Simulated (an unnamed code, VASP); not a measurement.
# AlRu: VASP beside the unnamed code

INCAR

```
  ALGO = Fast
  EDIFF = 1E-6
  ENCUT = 520
  GGA = PS
  ISIF = 2
  ISMEAR = 0
  LASPH = T
  LCHARG = F
  LREAL = F
  LWAVE = F
  NBANDS = 16
  NELM = 100
  PREC = Accurate
  SIGMA = 0.15
```

Contents of KPOINTS:

```
k-points
0
Gamma
  16 16 16
```

The input POSCAR:

```
AlRu
1.0
    3.1411800000      0.0000000000      0.0000000000
    0.0000000000      3.1411800000      0.0000000000
    0.0000000000      0.0000000000      2.9916000000
Al Ru
1 1
Direct
    0.0000000000      0.0000000000      0.0000000000
    0.5000000000      0.5000000000      0.5000000000
```

Input for the unnamed code:

```yaml
crystal:
  lattice:
    - [3.14118, 0.0, 0.0]
    - [0.0, 3.14118, 0.0]
    - [0.0, 0.0, 2.9916]
  atoms:
    - { symbol: Al, position: [0.0, 0.0, 0.0] }
    - { symbol: Ru, position: [0.5, 0.5, 0.5] }
basis:
  ecutwfc: 420
kpoints:
  mp_grid: { grid: [16, 16, 16] }
hamiltonian:
  xc: pbesol
scf:
  occupations: { method: gaussian, width: 0.15 }
output:
  forces: true
  stress: true
  eigenvalues: true
```

Change from the starting cell: strain +0.050 along x and y, +0.000 along z, atoms carried along.

Alike in both runs: task single point; functional PBEsol; k mesh 16 × 16 × 16; occupations gaussian, width 0.15 eV; no spin polarisation.

```csv
,VASP,unnamed code
version,VASP 6.6.1,unnamed code
potentials or method,"VASP PAW PBE potentials, release 64 (Al, Ru_pv)","scalar-relativistic, plane waves, PAW"
plane-wave cutoff (eV),520,420
valence electrons in the cell,17,19
```

VASP gave:

* gap on the k mesh at the Fermi level (eV): none
* pressure (GPa): -19.1
* traceless stress, the component that is largest in VASP (GPa): 4.35

Q: Estimate the unnamed code's values.

A: gap on the k mesh at the Fermi level (eV): none; pressure (GPa): -19.1; traceless stress, the component that is largest in VASP (GPa): 4.33.

VASP's potentials were made for PBE, not for PBEsol. A gap of «none» marks a metal or a gap that the smearing closes. VASP's potentials hold 17 valence electrons a cell and the unnamed code's 19, so a difference there can come from the potentials and not from the codes.

Time and hardware:

|  | VASP | unnamed code |
| --- | --- | --- |
| wall time | not given | 11 s |
| run on | 1 core | 1 thread |
| processor | Intel Xeon 6975P-C (Granite Rapids) | Intel Xeon at 2.7 GHz |
| launch command | `mpirun -np 1 vasp_std > vasp.out` | `dft run input.yaml --threads 1 --pin off --max-ram 2560MiB --backend cpu --events-out ev --progress --plain --runs-dir out` |

Each time is that of a single run on a shared host, so it is rough. A run may also have computed things that aren't shown. The unnamed code was a development build. These times show the scale of the cost.
